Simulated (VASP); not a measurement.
Set up this calculation in VASP 6.6.1, as the native input.

```yaml
Task: single point
Functional: PBE
Dispersion: D3(BJ)
Potentials_or_basis: VASP PAW PBE potentials, release 64 (Pt, Se)
Cutoff: 500 eV
k_mesh: 15 × 15 × 10
Occupations: methfessel-paxton, width 0.2 eV
Spin: no spin polarisation
Dipole_correction: no
Further_INCAR_settings: ALGO = Normal; EDIFF = 1e-06; NBANDS = 18
```

The structure of PtSe2 lies in POSCAR:

```
PtSe2
1.0
    3.7717382292      0.0000000000      0.0000000000
   -1.8858691146      3.2664211229      0.0000000000
    0.0000000000      0.0000000000      4.8201984044
Pt Se
1 2
Direct
    0.0000000000      0.0000000000      0.0000000000
    0.3333333333      0.6666666667      0.2655624725
    0.6666666667      0.3333333333      0.7344375275
```

These files were run (other wordings do the same):

INCAR

```
SYSTEM = PtSe2
  PREC = Accurate
  ENCUT = 500
  EDIFF = 1E-6
  ISMEAR = 1
  SIGMA = 0.2
  LREAL = .False.
  LASPH = .True.
  NELM = 120
  ALGO = Normal
  ISIF = 2
  LWAVE = .False.
  LCHARG = .False.
  GGA = PE
  IVDW = 12
  NBANDS = 18
  GGA_COMPAT = .False.
```

KPOINTS

```
Automatic mesh
0
Gamma
  15 15 10
  0 0 0
```

Potentials or basis: VASP PAW PBE potentials, release 64 (Pt, Se).

Run with:

```sh
$ cat potpaw_PBE.64/Pt/POTCAR potpaw_PBE.64/Se/POTCAR > POTCAR
$ mpirun -np 1 vasp_std > vasp.out
```

It gave:

* Pressure: 0.0 GPa
* Largest force: 0.006 eV/Å
* Band gap on the k mesh: zero (bands 11 and 12 overlap by 0.90 eV)
* Dispersion energy per atom: -0.490 eV

Caveat: spin-orbit coupling is left out, which moves the levels of the heavy elements.

Wall time 4.1 min on 1 thread of Intel Xeon 8259CL, on a shared host, peak memory 0.37 GiB.
